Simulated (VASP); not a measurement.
# Mg3SnO (Pm-3m) in VASP: single point with r2SCAN

Aim: the single point of Mg3SnO with r2SCAN.

Program: VASP 6.6.1. These are calculated values, not measurements. Logs are shortened: lines on timing, memory, paths and dates and some standing lists are left out, and cuts for length are marked.

## Step 1: The cell of the first run

The structure is cubic, space group Pm-3m (No. 221). Conventional cell: a = 4.256 Å, b = 4.256 Å, c = 4.256 Å, α = 90.00°, β = 90.00°, γ = 90.00°. Within 4.0 Å of Sn (site symmetry m-3m) lie 12 Mg at 3.01 Å and 8 O at 3.69 Å. Within 2.8 Å of O (site symmetry m-3m) lie 6 Mg at 2.13 Å. Within 2.8 Å of Mg (site symmetry 4/mmm) lie 2 O at 2.13 Å.

## Step 2: Single point, r2SCAN (15.42 Å³/atom)

Input file POSCAR:

```
Mg3SnO
1.0
    4.2564285584      0.0000000000      0.0000000000
    0.0000000000      4.2564285584      0.0000000000
    0.0000000000      0.0000000000      4.2564285584
Sn O Mg
1 1 3
Direct
    0.0000000000      0.0000000000      0.0000000000
    0.5000000000      0.5000000000      0.5000000000
    0.5000000000      0.5000000000      0.0000000000
    0.5000000000      0.0000000000      0.5000000000
    0.0000000000      0.5000000000      0.5000000000
```

Input file INCAR.step1:

```
SYSTEM = Mg3SnO
ALGO = Normal
EDIFF = 1E-5
ENCUT = 920
GGA = PE
GGA_COMPAT = .False.
ISMEAR = -1
LASPH = .True.
LCHARG = .False.
LREAL = .False.
LWAVE = .True.
NBANDS = 33
NELM = 120
PREC = Accurate
SIGMA = 0.02
```

Input file INCAR.step2:

```
SYSTEM = Mg3SnO
ALGO = Normal
EDIFF = 1E-6
ENCUT = 920
GGA_COMPAT = .False.
ISIF = 2
ISMEAR = -1
ISTART = 1
LASPH = .True.
LCHARG = .True.
LELF = .True.
LMIXTAU = .True.
LREAL = .False.
LVHAR = .True.
LWAVE = .False.
METAGGA = R2SCAN
NBANDS = 33
NELM = 120
PREC = Accurate
SIGMA = 0.02
```

Input file KPOINTS:

```
k-points
0
Gamma
  6 6 6
  0 0 0
```

Potentials or basis: VASP PAW PBE potentials, release 64 (Sn_d, O, Mg_sv).

Run with:

```sh
$ cat potpaw_PBE.64/Sn_d/POTCAR potpaw_PBE.64/O/POTCAR potpaw_PBE.64/Mg_sv/POTCAR > POTCAR
$ cp INCAR.step1 INCAR
$ mpirun -np 1 vasp_std > vasp.out
$ cp INCAR.step2 INCAR
$ mpirun -np 1 vasp_std > vasp.out
```

OUTCAR:

```text
SYSTEM = Mg3SnO
   EDIFF = 1E-6
   ENCUT = 920
   ISIF = 2
   ISMEAR = -1
   ISTART = 1
   LASPH = .True.
   LREAL = .False.
   METAGGA = R2SCAN
   NELM = 120
   PREC = Accurate

 ion  position               nearest neighbor table
   1  0.000  0.000  0.000-   3 3.01   4 3.01   5 3.01   4 3.01   5 3.01   3 3.01   5 3.01   5 3.01
                             3 3.01   4 3.01   4 3.01   3 3.01
   2  0.500  0.500  0.500-
   3  0.500  0.500  0.000-   1 3.01   1 3.01   1 3.01   1 3.01
   4  0.500  0.000  0.500-   1 3.01   1 3.01   1 3.01   1 3.01
   5  0.000  0.500  0.500-   1 3.01   1 3.01   1 3.01   1 3.01

  LATTYP: Found a simple cubic cell.
 ALAT       =     4.2564285584

  Lattice vectors:

 A1 = (   4.2564285584,   0.0000000000,   0.0000000000)
 A2 = (   0.0000000000,   4.2564285584,   0.0000000000)
 A3 = (   0.0000000000,   0.0000000000,   4.2564285584)

Analysis of symmetry for initial positions (statically):
=====================================================================
 Subroutine PRICEL returns:
 Original cell was already a primitive cell.

 Routine SETGRP: Setting up the symmetry group for a
 simple cubic supercell.

 Subroutine GETGRP returns: Found 48 space group operations
 (whereof 48 operations were pure point group operations)
 out of a pool of 48 trial point group operations.

The static configuration has the point symmetry O_h .

Analysis of symmetry for dynamics (positions and initial velocities):
=====================================================================
 Subroutine PRICEL returns:
 Original cell was already a primitive cell.

 Routine SETGRP: Setting up the symmetry group for a
 simple cubic supercell.

 Subroutine GETGRP returns: Found 48 space group operations
 (whereof 48 operations were pure point group operations)
 out of a pool of 48 trial point group operations.

The dynamic configuration has the point symmetry O_h .

 Subroutine INISYM returns: Found 48 space group operations
 (whereof 48 operations are pure point group operations),
 and found     1 'primitive' translations

----------------------------------------------------------------------------------------

                                     Primitive cell

  volume of cell :      77.1145

  direct lattice vectors                    reciprocal lattice vectors
[... 85 lines left out ...]
   LASPH  =      T    aspherical Exc in radial PAW
   ENCUT  =  920.0 eV  67.62 Ry    8.22 a.u.  10.53 10.53 10.53*2*pi/ulx,y,z
   NELM   =    120;   NELMIN=  2; NELMDL=  0     # of ELM steps
   EDIFF  = 0.1E-05   stopping-criterion for ELM
   LREAL  =      F    real-space projection
   EDIFFG = 0.1E-04   stopping-criterion for IOM
   NSW    =      0    number of steps for IOM
   IBRION =     -1    ionic relax: 0-MD 1-quasi-New 2-CG
   NFREE  =      0    steps in history (QN), initial steepest desc. (CG)
   ISIF   =      2    stress and relaxation
   ISYM   =      2    0-nonsym 1-usesym 2-fastsym
   POTIM  = 0.5000    time-step for ionic-motion
   TEBEG  =    0.0;   TEEND  =   0.0 temperature during run
   PSTRESS=    0.0 pullay stress
   NELECT =      50.0000    total number of electrons
   NUPDOWN=      -1.0000    fix difference up-down
   EMIN   =  10.00;   EMAX   =-10.00  energy-range for DOS
   EFERMI =   0.00;   METHOD = LEGACY
   ISMEAR =    -1;   SIGMA  =   0.02  broadening in eV -4-tet -1-fermi 0-gaus
   EFERMI_NEDOS =   21; number of points for ismear=-14 and -15
   IALGO  =     38    algorithm
   IMIX   =      4    mixing-type and parameters
     AMIX     =   0.40;   BMIX     =  1.00
     AMIX_MAG =   1.60;   BMIX_MAG =  1.00
  volume/ion in A,a.u.               =      15.42       104.08
  Fermi-wavevector in a.u.,A,eV,Ry     =   1.416944  2.677637 27.316846  2.007732
  Thomas-Fermi vector in A             =   2.538226
   LORBIT       =      0    0 simple, 1 ext, 2 COOP (PROOUT), +10 PAW based schemes
   METAGGA = R2SCAN    functional components
   LHFCALC =     F    Hartree Fock is set to
   AEXX    =    0.0000 exact exchange contribution
   IVDW    =     0    specifies the selected vdW correction
   LEPSILON=     F    determine dielectric tensor
   LRPA    =     F    only Hartree local field effects (RPA)
 non-spin polarized calculation
  energy-cutoff  :      920.00
  volume of cell :       77.11
 maximum number of plane-waves:      4945
   NGX = 21   NGY = 21   NGZ = 21

 number of electron      50.0000043 magnetization

 Free energy of the ion-electron system (eV)
  ---------------------------------------------------
  ext. energy  EPLUGINS =         0.00000000
  ---------------------------------------------------
  free energy    TOTEN  =       -48.93335704 eV

  energy without entropy =      -48.93311151  energy(sigma->0) =      -48.93323428

 E-fermi :   6.6968     XC(G=0): -11.2618

 val. band max:        6.6061225090   @ k =   0.5000   0.3333   0.0000
 cond. band min:       6.7733074588   @ k =   0.5000   0.5000   0.1667
 fundamental gap:      0.1671849497
 Fermi energy:         6.6967549745

 k-point     1 :       0.0000    0.0000    0.0000
  band No.  band energies     occupation
      1     -73.1060      2.00000
      2     -73.0993      2.00000
      3     -73.0993      2.00000
      4     -38.2397      2.00000
      5     -38.2397      2.00000
      6     -38.2397      2.00000
[... 709 lines left out ...]
     32      18.2973      0.00000
     33      19.1066      0.00000

------------------------ aborting loop because EDIFF is reached ----------------------------------------

  FORCE on cell =-STRESS in cart. coord.  units (eV):
  Direction    XX          YY          ZZ          XY          YZ          ZX
  --------------------------------------------------------------------------------------
  -------------------------------------------------------------------------------------
  Total        2.6283002      2.6283002      2.6283002      0.0000000     -0.0000000      0.0000000
  in kB       54.6071485     54.6071485     54.6071485      0.0000000     -0.0000000      0.0000000
  external PRESSURE =      54.6071485 kB  Pullay stress =       0.0000000 kB

 VOLUME and BASIS-vectors are now :
 -----------------------------------------------------------------------------
  energy-cutoff  :      920.00
  volume of cell :       77.11
      direct lattice vectors                 reciprocal lattice vectors
     4.256428558  0.000000000  0.000000000     0.234938749  0.000000000  0.000000000
     0.000000000  4.256428558  0.000000000     0.000000000  0.234938749  0.000000000
     0.000000000  0.000000000  4.256428558     0.000000000  0.000000000  0.234938749

 POSITION                                       TOTAL-FORCE (eV/Angst)
 -----------------------------------------------------------------------------------
      0.00000      0.00000      0.00000         0.000000      0.000000      0.000000
      2.12821      2.12821      2.12821         0.000000      0.000000      0.000000
      2.12821      2.12821      0.00000         0.000000      0.000000      0.000000
      2.12821      0.00000      2.12821         0.000000      0.000000      0.000000
      0.00000      2.12821      2.12821         0.000000      0.000000      0.000000
 -----------------------------------------------------------------------------------
    total drift:                                0.000000     -0.000000     -0.000000

  FREE ENERGIE OF THE ION-ELECTRON SYSTEM (eV)
  ---------------------------------------------------
  free  energy   TOTEN  =       -48.9333570435 eV

  energy  without entropy=      -48.9331115081  energy(sigma->0) =      -48.93323428
```

OSZICAR.step1:

```text
N       E                     dE             d eps       ncg     rms          rms(c)
DAV:   1     0.804216839204E+03    0.80422E+03   -0.40056E+04  1328   0.300E+03
DAV:   2     0.802574609616E+02   -0.72396E+03   -0.70297E+03  1328   0.796E+02
DAV:   3    -0.731707871253E+01   -0.87575E+02   -0.86415E+02  1812   0.217E+02
DAV:   4    -0.194197775988E+02   -0.12103E+02   -0.11905E+02  1932   0.658E+01
DAV:   5    -0.205405191382E+02   -0.11207E+01   -0.11203E+01  1836   0.162E+01    0.112E+01
DAV:   6    -0.184840771886E+02    0.20564E+01   -0.79436E+00  1513   0.148E+01    0.518E+00
DAV:   7    -0.183804328243E+02    0.10364E+00   -0.77207E-01  1909   0.493E+00    0.255E+00
DAV:   8    -0.183304416934E+02    0.49991E-01   -0.15771E-01  1611   0.243E+00    0.584E-01
DAV:   9    -0.183257641872E+02    0.46775E-02   -0.25991E-02  1901   0.102E+00    0.262E-01
DAV:  10    -0.183257827911E+02   -0.18604E-04   -0.42787E-03  1604   0.407E-01    0.445E-02
DAV:  11    -0.183257750875E+02    0.77036E-05   -0.24782E-04  1383   0.110E-01    0.302E-02
DAV:  12    -0.183257751535E+02   -0.65967E-07   -0.44248E-05  1344   0.471E-02
   1 F= -.18325775E+02 E0= -.18325004E+02  d E =-.154321E-02
```

Wall time 7.2 min (1 thread of AMD EPYC 7R43 (Zen 3), shared host); peak memory 0.31 GiB.

What came out:

* Free energy: -48.9334 eV
* Pressure: 5.5 GPa
* Band gap on the k mesh: 0.17 eV (least direct gap 0.66 eV)

Caveat: the cell stands under pressure; the PAW data sets were made with another functional, which shifts forces and pressure a little; spin-orbit coupling is left out, which moves the levels of the heavy elements. A k mesh can miss the band edges.
